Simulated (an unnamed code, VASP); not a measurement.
# One calculation of Y2Ge3, two programs

```xyz
5
Lattice="4.3924 0.0000 0.0000 -2.1962 3.8040 0.0000 0.0000 0.0000 7.1073" Properties=species:S:1:pos:R:3 pbc="T T T"
Y     0.0000    0.0000    1.9195
Y     0.0000    0.0000    5.1878
Ge    2.1962    1.2680    0.0000
Ge    2.1962    1.2680    3.5536
Ge    0.0000    2.5360    0.0000
```

Alike in both runs: task relaxation of cell and atoms; functional r2SCAN; dispersion D4; k mesh 7 × 7 × 4; occupations fermi-dirac, width 0.05 eV; no spin polarisation.

|  | VASP | unnamed code |
| --- | --- | --- |
| version | VASP 6.6.1 | unnamed code |
| potentials or method | VASP PAW PBE potentials, release 64 (Y_sv, Ge_d) | unnamed-code PAW |
| plane-wave cutoff (eV) | 550 | 500 |
| valence electrons in the cell | 64 | 64 |

VASP gave:

- gap on the k mesh at the Fermi level, each at its own relaxed structure (eV): none
- relaxed volume (Å³/atom): 23.33
- relaxed length of the cell vector where the two differ most in proportion (Å): 7.107

Problem. Estimate the unnamed code's values.

Solution. gap on the k mesh at the Fermi level, each at its own relaxed structure (eV): none; relaxed volume (Å³/atom): 23.33; relaxed length of the cell vector where the two differ most in proportion (Å): 7.109.

VASP's potentials were made for PBE, not for r2SCAN. A gap of «none» marks a metal or a gap that the smearing closes.

Noted on the unnamed code's run: the plane-wave basis is chosen anew once the cell has moved, so the energies of steps on either side of that aren't comparable.

Cost of the runs:

- unnamed code: 37 s of wall time on 2 threads of an Intel Xeon Platinum 8488C (Sapphire Rapids), started by `dft run input.yaml --threads 2 --pin off --max-ram 5632MiB --backend cpu --events-out ev --progress --plain --runs-dir out`.

Each run was timed once on a host shared with other jobs, which can slow it. The unnamed code's time covers its whole relaxation, of 5 steps. The unnamed code was a development build. These times show the scale of the cost.
